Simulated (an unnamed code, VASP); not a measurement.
**Te2Mo in VASP and in the unnamed code**

The input INCAR:

```
SYSTEM = Te2Mo
  PREC = Accurate
  ENCUT = 520
  EDIFF = 1E-6
  ISMEAR = -1
  SIGMA = 0.05
  LREAL = .False.
  LASPH = .True.
  NELM = 60
  ALGO = Normal
  ISIF = 2
  LWAVE = .False.
  LCHARG = .False.
  GGA = PS
  NBANDS = 64
```

File KPOINTS:

```
Automatic mesh
0
Gamma
  3 6 2
  0 0 0
```

The input POSCAR:

```
Te2Mo
1.0
    6.3300000000      0.0000000000      0.0000000000
    0.0000000000      3.4690000000      0.0000000000
   -0.9467947088      0.0000000000     13.8276237937
Te Mo
8 4
Direct
    0.9437000000      0.7500000000      0.6045000000
    0.0563000000      0.2500000000      0.3955000000
    0.9030000000      0.2500000000      0.8514000000
    0.0970000000      0.7500000000      0.1486000000
    0.4112000000      0.7500000000      0.8955000000
    0.5888000000      0.2500000000      0.1045000000
    0.4432000000      0.2500000000      0.6484000000
    0.5568000000      0.7500000000      0.3516000000
    0.8167000000      0.7500000000      0.9926000000
    0.1833000000      0.2500000000      0.0074000000
    0.6819000000      0.2500000000      0.4934000000
    0.3181000000      0.7500000000      0.5066000000
```

File input.yaml:

```yaml
crystal:
  lattice:
    - [6.33, 0.0, 0.0]
    - [0.0, 3.469, 0.0]
    - [-0.9467947088, 0.0, 13.8276237937]
  atoms:
    - { symbol: Te, position: [0.9437, 0.75, 0.6045] }
    - { symbol: Te, position: [0.0563, 0.25, 0.3955] }
    - { symbol: Te, position: [0.903, 0.25, 0.8514] }
    - { symbol: Te, position: [0.097, 0.75, 0.1486] }
    - { symbol: Te, position: [0.4112, 0.75, 0.8955] }
    - { symbol: Te, position: [0.5888, 0.25, 0.1045] }
    - { symbol: Te, position: [0.4432, 0.25, 0.6484] }
    - { symbol: Te, position: [0.5568, 0.75, 0.3516] }
    - { symbol: Mo, position: [0.8167, 0.75, 0.9926] }
    - { symbol: Mo, position: [0.1833, 0.25, 0.0074] }
    - { symbol: Mo, position: [0.6819, 0.25, 0.4934] }
    - { symbol: Mo, position: [0.3181, 0.75, 0.5066] }
hamiltonian:
  xc: pbesol
  pseudopotentials: { kind: paw }
kpoints:
  mp_grid: { grid: [3, 6, 2] }
  band_path:
    path:
      - [[0.0, 0.0, 0.0], [0.0, 0.0, 0.5], [-0.4866717952, 0.0, 0.5727927773], [-0.5, 0.0, 0.5], [-0.5, 0.5, 0.5], [-0.5133282048, 0.5, 0.4272072227], [-0.5, 0.5, 0.0], [-0.5, 0.0, 0.0], [-0.5133282048, 0.0, 0.4272072227]]
      - [[-0.4866717952, 0.5, 0.5727927773], [0.0, 0.5, 0.5], [0.0, 0.5, 0.0]]
      - [[0.0, 0.0, 0.5], [0.0, 0.5, 0.5]]
    npoints: 10
scf:
  occupations: { method: fermi_dirac, width: 0.05 }
  n_extra_bands: 30
output:
  forces: true
  stress: true
  eigenvalues: true
  fatbands: false
```

Alike in both runs: functional PBEsol; k mesh 3 × 6 × 2; occupations fermi-dirac, width 0.05 eV; no spin polarisation.

```csv
,VASP,unnamed code
version,VASP 6.6.1,unnamed code
potentials or method,"VASP PAW PBE potentials, release 64 (Te, Mo_sv)",unnamed-code PAW
plane-wave cutoff (eV),520,420
valence electrons in the cell,104,184
task,single point,band structure
```

```csv
,VASP,unnamed code,unnamed code less VASP
gap on the k mesh at the Fermi level (eV),none,none,-
pressure (GPa),-1.3,-1.4,-0.09
"traceless stress, the component that is largest in VASP (GPa)",-0.19,-0.17,+0.018
rms of the force components (eV/Å),0.099,0.109,+0.0094
```

VASP's potentials were made for PBE, not for PBEsol. Atom by atom the forces differ by 0.012 eV/Å (rms over components). A gap of «none» marks a metal or a gap that the smearing closes. VASP's potentials hold 104 valence electrons a cell and the unnamed code's 184, so a difference there can come from the potentials and not from the codes.

Spin-orbit coupling is off throughout.

How long it took:

|  | VASP | unnamed code |
| --- | --- | --- |
| wall time | not given | 36 s |
| run on | 1 core | 4 threads |
| processor | Intel Xeon 6975P-C (Granite Rapids) | Arm Neoverse V2 |
| launch command | `mpirun -np 1 vasp_std > vasp.out` | `dft run input.yaml --threads 4 --pin off --max-ram 11264MiB --backend cpu --events-out ev --progress --plain --runs-dir out` |

Each run was timed once on a host shared with other jobs, which can slow it. A time includes anything else that the run computed. The unnamed code was a development build. These times show the scale of the cost.
